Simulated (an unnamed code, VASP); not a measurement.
**MgGe3N in VASP and in the unnamed code**

```
Mg Ge N
1.0
     3.55864    0.00000    0.00000
    -1.77932    3.08187    0.00000
     0.00000    0.00000    8.57694
Mg Ge N
1 3 1
Direct
  0.00000 0.00000 0.02393
  0.33333 0.66667 0.30160
  0.66667 0.33333 0.51910
  0.00000 0.00000 0.69646
  0.33333 0.66667 0.08989
```

Alike in both runs: functional PBE; k mesh 5 × 5 × 2; occupations gaussian, width 0.2 eV; no spin polarisation.

The unnamed code relaxed the structure, and its values are those at the end. VASP's run is a single point on that final structure, the one shown.

|  | VASP | unnamed code |
| --- | --- | --- |
| version | VASP 6.6.1 | unnamed code |
| potentials or method | VASP PAW PBE potentials, release 64 (Mg, Ge_d, N) | scalar-relativistic, plane waves, PAW |
| plane-wave cutoff (eV) | 520 | 420 |
| valence electrons in the cell | 49 | 57 |

|  | VASP | unnamed code | unnamed code less VASP |
| --- | --- | --- | --- |
| gap on the k mesh at the Fermi level (eV) | none | none | - |
| pressure (GPa) | -0.1 | 0.0 | +0.15 |
| rms of the force components (eV/Å) | 0.023 | 0.014 | -0.0091 |

A gap of «none» marks a metal or a gap that the smearing closes. With one functional, cell and mesh, what is left measures potentials, basis and numerics. VASP's potentials hold 49 valence electrons a cell and the unnamed code's 57, so a difference there can come from the potentials and not from the codes.

The k mesh is coarse, so the values compare programs but aren't converged.

How long it took:

- unnamed code: 33 s of wall time on 1 thread of an Intel Xeon at 2.5 GHz (Skylake/Cascade Lake), started by `dft run input.yaml --threads 1 --pin off --max-ram 2560MiB --backend cpu --events-out ev --progress --plain --runs-dir out`.

Each run was timed once on a host shared with other jobs, which can slow it. The unnamed code's time covers its whole relaxation, of 7 steps. The unnamed code was a development build.
